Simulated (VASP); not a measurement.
**GdN: single point with PBE+U**

GdN:

```
CELL_PARAMETERS angstrom
0.00000 2.50099 2.50099
2.50099 0.00000 2.50099
2.50099 2.50099 0.00000
ATOMIC_POSITIONS crystal
Gd 0.50000 0.50000 0.50000
N 0.00000 0.00000 0.00000
```

```yaml
Program: VASP 6.6.1
Task: single point
Functional: PBE
Potentials_or_basis: VASP PAW PBE potentials, release 64 (Gd, N)
Cutoff: 600 eV
k_mesh: 14 × 14 × 14
Occupations: gaussian, width 0.1 eV
Spin: collinear spin
Starting_moments: "[7.63, -0.15] μB"
Hubbard_terms: Gd f U = 6.0 eV
Dipole_correction: no
Further_INCAR_settings: ALGO = Normal; EDIFF = 1e-06; NBANDS = 22
```

```
Pressure                                              : 0.3 GPa
Band gap on the k mesh                                : zero (filled and empty bands overlap)
Net moment                                            : 7.00 μB per cell
Site moments                                          : Gd +6.87; N -0.11 μB
Valence electrons inside the program's atomic spheres : Gd 15.21; N 3.62
```

Levels at points of the mesh, in eV from the Fermi level:
Spin up:
```
           k point  band 11  band 12  band 13  band 14  band 15  band 16  band 17  band 18  band 19  band 20
(0.00, 0.00, 0.00)    -6.15    -6.15     0.14     0.14     0.14     2.55     2.55     2.55     3.24     4.64
(0.50, 0.00, 0.00)    -6.14    -6.11    -4.24    -2.43    -2.43     5.16     5.87     5.87     6.54     9.91
(0.50, 0.50, 0.00)    -6.21    -6.19    -1.35    -0.37    -0.25    -0.25     6.49     6.52     7.55     7.55
```
Spin down:
```
           k point  band 6  band 7  band 8  band 9  band 10  band 11
(0.00, 0.00, 0.00)   -0.43   -0.43   -0.43    3.36     3.36     3.36
(0.50, 0.00, 0.00)   -4.00   -2.34   -2.34    4.41     4.78     4.78
(0.50, 0.50, 0.00)   -1.06   -0.52   -0.52    0.28     4.85     4.88
```

Eigenvalues of the final occupation matrices:
| site | spin | trace | eigenvalues |
| --- | --- | --- | --- |
| site 1 f | 1 | 6.94 | 0.99 0.99 0.99 0.99 0.99 0.99 0.99 |
| site 1 f | 2 | 0.04 | 0.00 0.00 0.00 0.00 0.01 0.01 0.01 |

Run time: 4.8 min on 1 thread of Oxide Virtual Turin-like Processor, on a shared host, peak memory 0.26 GiB.

Caveat: spin-orbit coupling is left out, which moves the levels of the heavy elements; a cell with one magnetic atom can't hold antiferromagnetic order, which such compounds often take.
